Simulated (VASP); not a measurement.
# Sr (I4/mmm) in VASP: a series of runs

Runs on Sr. Level: PBE. Tasks: single point.

Program: VASP 6.6.1. These are calculated values, not measurements. Logs are shortened: lines on timing, memory, paths and dates and some standing lists are left out, and cuts for length are marked.

## 1. The cell of the first run

Symmetry: I4/mmm, No. 139, tetragonal system. Conventional cell: a = 4.303 Å, b = 4.303 Å, c = 5.841 Å, α = 90.00°, β = 90.00°, γ = 90.00°. Sr (site symmetry 4/mmm) has 12 Sr at 4.22 to 4.30 Å within 5.5 Å.

## 2. Single point, PBE (strain +0.000 along x and y, -0.040 along z)

Contents of INCAR:

```
SYSTEM = Sr
  PREC = Accurate
  ENCUT = 520
  EDIFF = 1E-6
  ISMEAR = 0
  SIGMA = 0.15
  LREAL = .False.
  LASPH = .True.
  NELM = 100
  ALGO = Fast
  ISIF = 2
  LWAVE = .False.
  LCHARG = .False.
  GGA = PE
  NBANDS = 11
```

Contents of KPOINTS:

```
Automatic mesh
0
Gamma
  14 14 14
  0 0 0
```

Contents of POSCAR:

```
Sr
1.0
    0.0000000000      3.0423500000      2.9206560000
    3.0423500000      0.0000000000      2.9206560000
    3.0423500000      3.0423500000      0.0000000000
Sr
1
Direct
    0.0000000000      0.0000000000      0.0000000000
```

Potentials or basis: VASP PAW PBE potentials, release 64 (Sr_sv).

Started as:

```bash
cat potpaw_PBE.64/Sr_sv/POTCAR > POTCAR
mpirun -np 1 vasp_std > vasp.out
```

OUTCAR:

```text
SYSTEM = Sr
   PREC = Accurate
   ENCUT = 520
   EDIFF = 1E-6
   ISMEAR = 0
   LREAL = .False.
   LASPH = .True.
   NELM = 100
   ISIF = 2
   GGA = PE

 ion  position               nearest neighbor table
   1  0.000  0.000  0.000-

  LATTYP: Found a body centered tetragonal cell.
 ALAT       =     4.3025326315
 C/A-ratio  =     1.3576450199

  Lattice vectors:

 A1 = (   0.0000000000,  -3.0423500000,  -2.9206560000)
 A2 = (   0.0000000000,   3.0423500000,  -2.9206560000)
 A3 = (   3.0423500000,   0.0000000000,   2.9206560000)

Analysis of symmetry for initial positions (statically):
=====================================================================
 Subroutine PRICEL returns:
 Original cell was already a primitive cell.

 Routine SETGRP: Setting up the symmetry group for a
 body centered tetragonal supercell.

 Subroutine GETGRP returns: Found 16 space group operations
 (whereof 16 operations were pure point group operations)
 out of a pool of 16 trial point group operations.

The static configuration has the point symmetry D_4h.

Analysis of symmetry for dynamics (positions and initial velocities):
=====================================================================
 Subroutine PRICEL returns:
 Original cell was already a primitive cell.

 Routine SETGRP: Setting up the symmetry group for a
 body centered tetragonal supercell.

 Subroutine GETGRP returns: Found 16 space group operations
 (whereof 16 operations were pure point group operations)
 out of a pool of 16 trial point group operations.

The dynamic configuration has the point symmetry D_4h.

 Subroutine INISYM returns: Found 16 space group operations
 (whereof 16 operations are pure point group operations),
 and found     1 'primitive' translations

----------------------------------------------------------------------------------------

                                     Primitive cell

  volume of cell :      54.0666

  direct lattice vectors                    reciprocal lattice vectors
     0.000000000  3.042350000  2.920656000    -0.164346640  0.164346640  0.171194417
     3.042350000  0.000000000  2.920656000     0.164346640 -0.164346640  0.171194417
     3.042350000  3.042350000  0.000000000     0.164346640  0.164346640 -0.171194417

  length of vectors
     4.217359955  4.217359955  4.302532631     0.288664449  0.288664449  0.288664449

  position of ions in fractional coordinates (direct lattice)
     0.000000000  0.000000000  0.000000000

  ion indices of the primitive-cell ions
   primitive index   ion index
                 1           1

----------------------------------------------------------------------------------------

 KPOINTS: Automatic mesh

Automatic generation of k-mesh.
 Grid dimensions read from file:
 generate k-points for:   14   14   14

 Generating k-lattice:

  Cartesian coordinates                     Fractional coordinates (reciprocal lattice)
    -0.011739046  0.011739046  0.012228173     0.071428571 -0.000000000  0.000000000
     0.011739046 -0.011739046  0.012228173    -0.000000000  0.071428571  0.000000000
     0.011739046  0.011739046 -0.012228173     0.000000000  0.000000000  0.071428571

  Length of vectors
     0.020618889  0.020618889  0.020618889

  Shift w.r.t. Gamma in fractional coordinates (k-lattice)
     0.000000000  0.000000000  0.000000000

 Subroutine IBZKPT returns following result:
 ===========================================

 Found    244 irreducible k-points:

 Following reciprocal coordinates:
            Coordinates               Weight
  0.000000  0.000000  0.000000      1.000000
  0.071429  0.000000  0.000000      8.000000
  0.142857 -0.000000  0.000000      8.000000
  0.214286  0.000000  0.000000      8.000000
  0.285714 -0.000000  0.000000      8.000000
  0.357143 -0.000000  0.000000      8.000000
[... 16 lines left out ...]
  0.214286  0.142857  0.000000      8.000000
  0.285714  0.142857  0.000000      8.000000
 [... further k-points ...]
   k-points           NKPTS =    244   k-points in BZ     NKDIM =    244   number of bands    NBANDS=     11
   number of dos      NEDOS =    301   number of ions     NIONS =      1
   total plane-waves  NPLWV =  32768
   dimension x,y,z NGX =    32 NGY =   32 NGZ =   32
   dimension x,y,z NGXF=    64 NGYF=   64 NGZF=   64
   ions per type =               1
   NGX,Y,Z   is equivalent  to a cutoff of  12.61, 12.61, 12.36 a.u.
   NGXF,Y,Z  is equivalent  to a cutoff of  25.23, 25.23, 24.73 a.u.
 SYSTEM =  Sr
   PREC   = accura    normal or accurate (medium, high low for compatibility)
   ISTART =      0    job   : 0-new  1-cont  2-samecut
   ICHARG =      2    charge: 1-file 2-atom 10-const
   ISPIN  =      1    spin polarized calculation?
   LNONCOLLINEAR =      F non collinear calculations
   LSORBIT =      F    spin-orbit coupling
   LASPH  =      T    aspherical Exc in radial PAW
   ENCUT  =  520.0 eV  38.22 Ry    6.18 a.u.   7.84  7.84  8.00*2*pi/ulx,y,z
   NELM   =    100;   NELMIN=  2; NELMDL= -5     # of ELM steps
   EDIFF  = 0.1E-05   stopping-criterion for ELM
   LREAL  =      F    real-space projection
   EDIFFG = 0.1E-04   stopping-criterion for IOM
   NSW    =      0    number of steps for IOM
   IBRION =     -1    ionic relax: 0-MD 1-quasi-New 2-CG
   NFREE  =      0    steps in history (QN), initial steepest desc. (CG)
   ISIF   =      2    stress and relaxation
   ISYM   =      2    0-nonsym 1-usesym 2-fastsym
   POTIM  = 0.5000    time-step for ionic-motion
   TEBEG  =    0.0;   TEEND  =   0.0 temperature during run
   PSTRESS=    0.0 pullay stress
   NELECT =      10.0000    total number of electrons
   NUPDOWN=      -1.0000    fix difference up-down
   EMIN   =  10.00;   EMAX   =-10.00  energy-range for DOS
   EFERMI =   0.00;   METHOD = LEGACY
   ISMEAR =     0;   SIGMA  =   0.15  broadening in eV -4-tet -1-fermi 0-gaus
   EFERMI_NEDOS =   21; number of points for ismear=-14 and -15
   IALGO  =     68    algorithm
   IMIX   =      4    mixing-type and parameters
     AMIX     =   0.40;   BMIX     =  1.00
     AMIX_MAG =   1.60;   BMIX_MAG =  1.00
  volume/ion in A,a.u.               =      54.07       364.86
  Fermi-wavevector in a.u.,A,eV,Ry     =   0.932750  1.762642 11.837375  0.870023
  Thomas-Fermi vector in A             =   2.059380
   LORBIT       =      0    0 simple, 1 ext, 2 COOP (PROOUT), +10 PAW based schemes
   GGA     = PE    functional components
   LHFCALC =     F    Hartree Fock is set to
   AEXX    =    0.0000 exact exchange contribution
   IVDW    =     0    specifies the selected vdW correction
   LEPSILON=     F    determine dielectric tensor
   LRPA    =     F    only Hartree local field effects (RPA)
 non-spin polarized calculation
 RMM-DIIS sequential band-by-band and
 Gauss-broadening in eV      SIGMA  =   0.15
  energy-cutoff  :      520.00
  volume of cell :       54.07
 maximum number of plane-waves:      1482
   NGX = 15   NGY = 15   NGZ = 15

 number of electron      10.0000000 magnetization

 Free energy of the ion-electron system (eV)
  ---------------------------------------------------
  ext. energy  EPLUGINS =         0.00000000
  ---------------------------------------------------
  free energy    TOTEN  =        -1.64410764 eV

  energy without entropy =       -1.63007397  energy(sigma->0) =       -1.63709080

 E-fermi :   1.6454     XC(G=0):  -7.4019

 val. band max:        1.6422763525   @ k =  -0.3571   0.0000   0.3571
 cond. band min:       1.6481953053   @ k =  -0.2857   0.5000   0.2143
 fundamental gap:      0.0059189528
 Fermi energy:         1.6454467789

 k-point     1 :       0.0000    0.0000    0.0000
  band No.  band energies     occupation
      1     -34.9463      2.00000
      2     -16.8321      2.00000
      3     -16.8321      2.00000
      4     -16.8282      2.00000
      5      -2.0287      2.00000
      6       3.9404      0.00000
      7       3.9404      0.00000
      8       4.1488      0.00000
      9       5.3207      0.00000
     10       5.6512      0.00000
     11       8.8123      0.00000

 k-point     2 :       0.0714    0.0000    0.0000
  band No.  band energies     occupation
      1     -34.9455      2.00000
      2     -16.8416      2.00000
      3     -16.8338      2.00000
      4     -16.8304      2.00000
      5      -1.9450      2.00000
      6       3.8483      0.00000
      7       3.9787      0.00000
      8       4.1492      0.00000
      9       5.2738      0.00000
     10       5.5883      0.00000
     11       9.0332      0.00000

 k-point     3 :       0.1429   -0.0000    0.0000
  band No.  band energies     occupation
      1     -34.9435      2.00000
      2     -16.8709      2.00000
      3     -16.8386      2.00000
      4     -16.8337      2.00000
      5      -1.6996      2.00000
      6       3.5387      0.00000
      7       4.0586      0.00000
      8       4.2260      0.00000
      9       5.2000      0.00000
     10       5.4613      0.00000
     11       9.4139      0.00000

 k-point     4 :       0.2143    0.0000    0.0000
  band No.  band energies     occupation
      1     -34.9404      2.00000
      2     -16.9131      2.00000
      3     -16.8456      2.00000
      4     -16.8383      2.00000
      5      -1.3111      2.00000
      6       3.1273      0.00000
      7       4.0759      0.00000
      8       4.2906      0.00000
      9       5.2646      0.00000
     10       5.4265      0.00000
     11       8.8321      0.00000

 k-point     5 :       0.2857   -0.0000    0.0000
  band No.  band energies     occupation
      1     -34.9371      2.00000
      2     -16.9594      2.00000
      3     -16.8532      2.00000
      4     -16.8432      2.00000
      5      -0.8121      2.00000
      6       2.7012      0.00000
      7       3.9777      0.00000
      8       4.2391      0.00000
      9       5.5611      0.00000
     10       5.6160      0.00000
     11       8.2402      0.00000
[... 211 lines left out ...]
 k-point    21 :      -0.0714    0.0714    0.0000
  band No.  band energies     occupation
      1     -34.9444      2.00000
      2     -16.8551      2.00000
      3     -16.8362      2.00000
      4     -16.8348      2.00000
      5      -1.8132      2.00000
      6       3.6598      0.00000
      7       4.0548      0.00000
      8       4.2120      0.00000
      9       5.0951      0.00000
     10       5.5914      0.00000
     11       9.3520      0.00000

 k-point    22 :       0.1429    0.1429    0.0000
  band No.  band energies     occupation
      1     -34.9422      2.00000
      2     -16.8681      2.00000
      3     -16.8482      2.00000
      4     -16.8482      2.00000
      5      -1.5674      2.00000
      6       3.5041      0.00000
      7       4.1414      0.00000
      8       4.1414      0.00000
      9       4.9640      0.00000
     10       5.5129      0.00000
     11       9.9826      0.00000

 k-point    23 :       0.2143    0.1429    0.0000
  band No.  band energies     occupation
      1     -34.9398      2.00000
      2     -16.8976      2.00000
      3     -16.8564      2.00000
      4     -16.8523      2.00000
      5      -1.2707      2.00000
      6       3.1928      0.00000
      7       4.2227      0.00000
      8       4.2345      0.00000
      9       4.7349      0.00000
     10       5.6214      0.00000
     11       9.7287      0.00000

 k-point    24 :       0.2857    0.1429    0.0000
  band No.  band energies     occupation
      1     -34.9368      2.00000
      2     -16.9374      2.00000
      3     -16.8648      2.00000
      4     -16.8564      2.00000
      5      -0.8452      2.00000
      6       2.8379      0.00000
      7       4.0263      0.00000
      8       4.2477      0.00000
      9       4.9153      0.00000
     10       5.8434      0.00000
     11       9.0513      0.00000

 [... further k-points ...]
[... 5 lines left out ...]
  --------------------------------------------------------------------------------------
  -------------------------------------------------------------------------------------
  Total        0.0438042      0.0438042      0.0969448      0.0000000      0.0000000     -0.0000000
  in kB        1.2980679      1.2980679      2.8728070      0.0000000      0.0000000     -0.0000000
  external PRESSURE =       1.8229810 kB  Pullay stress =       0.0000000 kB

 VOLUME and BASIS-vectors are now :
 -----------------------------------------------------------------------------
  energy-cutoff  :      520.00
  volume of cell :       54.07
      direct lattice vectors                 reciprocal lattice vectors
     0.000000000  3.042350000  2.920656000    -0.164346640  0.164346640  0.171194417
     3.042350000  0.000000000  2.920656000     0.164346640 -0.164346640  0.171194417
     3.042350000  3.042350000  0.000000000     0.164346640  0.164346640 -0.171194417

 POSITION                                       TOTAL-FORCE (eV/Angst)
 -----------------------------------------------------------------------------------
      0.00000      0.00000      0.00000         0.000000     -0.000000     -0.000000
 -----------------------------------------------------------------------------------
    total drift:                                0.000000      0.000000      0.000000

  FREE ENERGIE OF THE ION-ELECTRON SYSTEM (eV)
  ---------------------------------------------------
  free  energy   TOTEN  =        -1.6441076432 eV

  energy  without entropy=       -1.6300739666  energy(sigma->0) =       -1.63709080
```

It took 4.4 min on 1 thread of Intel Xeon 8259CL, shared host; peak memory 0.26 GiB.

Results:

- Free energy: -1.6441 eV
- Pressure: 0.2 GPa
- Band gap on the k mesh: zero (bands 5 and 6 overlap by 0.05 eV)

Stress tensor (GPa, compression positive):
```
0.13 0.00 0.00
0.00 0.13 0.00
0.00 0.00 0.29
```

Caveat: the cell differs from its parent crystal (strain +0.000 along x and y, -0.040 along z).

(Continued in part 2 of 2.)
